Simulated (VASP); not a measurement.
Set up this calculation in VASP 6.6.1, as the native input.

```yaml
Task: single point
Functional: PBE
Potentials_or_basis: VASP PAW PBE potentials, release 64 (Ta_pv, N)
Cutoff: 520 eV
k_mesh: 15 × 15 × 10
Occupations: gaussian, width 0.1 eV
Spin: no spin polarisation
Dipole_correction: no
Further_INCAR_settings: ALGO = Normal; EDIFF = 1e-06; NBANDS = 20
```

The structure of Ta2N lies in POSCAR:

```
Ta2N
1.0
    3.2665434786      0.0000000000      0.0000000000
   -1.6332717393      2.8289096349      0.0000000000
    0.0000000000      0.0000000000      4.8180745902
Ta N
2 1
Direct
    0.6666666700      0.3333333300      0.7830133796
    0.3333333300      0.6666666700      0.2169866204
    0.0000000000      0.0000000000      0.0000000000
```

This cell differs from its parent crystal: strained.

These files were run (other wordings do the same):

INCAR

```
SYSTEM = Ta2N
PREC     = Accurate       ! precision mode
ENCUT    = 520            ! plane-wave cutoff, eV
EDIFF    = 1E-6           ! SCF threshold, eV
ISMEAR   = 0              ! smearing method
SIGMA    = 0.1            ! smearing width, eV
LREAL    = .FALSE.        ! projectors in reciprocal space
LASPH    = .TRUE.         ! aspherical terms in the spheres
NELM     = 100            ! most SCF steps
ALGO     = Normal         ! electronic algorithm
ISIF     = 2              ! what is computed and relaxed
LWAVE    = .FALSE.        ! write WAVECAR
LCHARG   = .FALSE.        ! write CHGCAR
GGA      = PE             ! functional
NBANDS   = 20             ! bands
```

KPOINTS

```
regular mesh
0
G
  15 15 10
  0 0 0
```

Potentials or basis: VASP PAW PBE potentials, release 64 (Ta_pv, N).

Command:

```sh
$ cat potpaw_PBE.64/Ta_pv/POTCAR potpaw_PBE.64/N/POTCAR > POTCAR
$ mpirun -np 1 vasp_std > vasp.out
```

It gave:

```json
{
  "Pressure": "-6.2 GPa",
  "Largest force": "3.059 eV/Å",
  "Band gap on the k mesh": "zero (an odd number of electrons rules out a gap without spin polarisation)"
}
```

Caveat: the cell differs from its parent crystal (strained); the cell stands under tension; spin-orbit coupling is left out, which moves the levels of the heavy elements; forces of over 1 eV/Å act on the atoms, so gaps and moduli don't describe the material at rest.

Wall time 2.2 min on 1 thread of Intel(R) Xeon(R) Platinum 8259CL CPU @ 2.50GHz (Skylake/Cascade Lake) (shared host), peak memory 0.3 GiB.
